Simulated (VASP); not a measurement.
## TiO2: electric field gradients with LDA

The system is TiO2.

```
Ti O
1.0
    -1.85465    1.85465    4.75700
     1.85465   -1.85465    4.75700
     1.85465    1.85465   -4.75700
Ti O
2 4
Direct
  0.00000 0.00000 0.00000
  0.75000 0.25000 0.50000
  0.20660 0.20660 0.00000
  0.95660 0.45660 0.50000
  0.54340 0.04340 0.50000
  0.79340 0.79340 0.00000
```

This cell differs from its parent crystal: equal xx and yy strain of -2 %.

* Program: VASP 6.6.1
* Task: electric field gradients
* Functional: LDA
* Potentials or basis: VASP PAW LDA potentials, release 64 (Ti_sv, O)
* Cutoff: 520 eV
* k mesh: 13 × 13 × 13
* Occupations: fermi-dirac, width 0.08 eV
* Spin: no spin polarisation
* Dipole correction: no
* Further INCAR settings: ALGO = Normal; EDIFF = 1e-08; NBANDS = 33

```yaml
Pressure: 4.4 GPa
Largest_force: 0.107 eV/Å
Band_gap_on_the_k_mesh: 2.15 eV (least direct gap 2.47 eV)
Largest_electric_field_gradient_by_atom: Ti +19.7; O +9.8 V/Å²
```

Forces on the atoms (eV/Å):
```
Ti   0.000  0.000  0.000
Ti   0.000  0.000  0.000
O    0.000  0.000  0.107
O    0.000  0.000  0.107
O    0.000  0.000 -0.107
O    0.000  0.000 -0.107
```

Stress tensor (GPa, compression positive):
```
4.86 0.00 0.00
0.00 4.86 0.00
0.00 0.00 3.60
```

Levels at points of the mesh, in eV from the valence-band top:
```tsv
k point	band 22	band 23	band 24	band 25	band 26	band 27
(0.00, 0.00, 0.00)	-0.76	-0.48	-0.48	2.15	2.93	4.28
```

Electric field gradients, principal values (V/Å²):
```csv
atom,least,middle,greatest (by size)
1 Ti,-9.829,-9.834,19.663
2 Ti,-9.829,-9.834,19.663
3 O,-3.816,-5.998,9.814
4 O,-3.816,-5.998,9.814
5 O,-3.816,-5.998,9.814
6 O,-3.816,-5.998,9.814
```

Wall time 14 min on 1 thread of Intel(R) Xeon(R) Processor (Emerald Rapids), with other jobs on the host, peak memory 0.45 GiB.

Caveat: the cell differs from its parent crystal (equal xx and yy strain of -2 %); the cell stands under pressure; without QUAD_EFG the Cq values of the log hold for a quadrupole moment of 1 mb, not for the nuclei. A k mesh can miss the band edges.
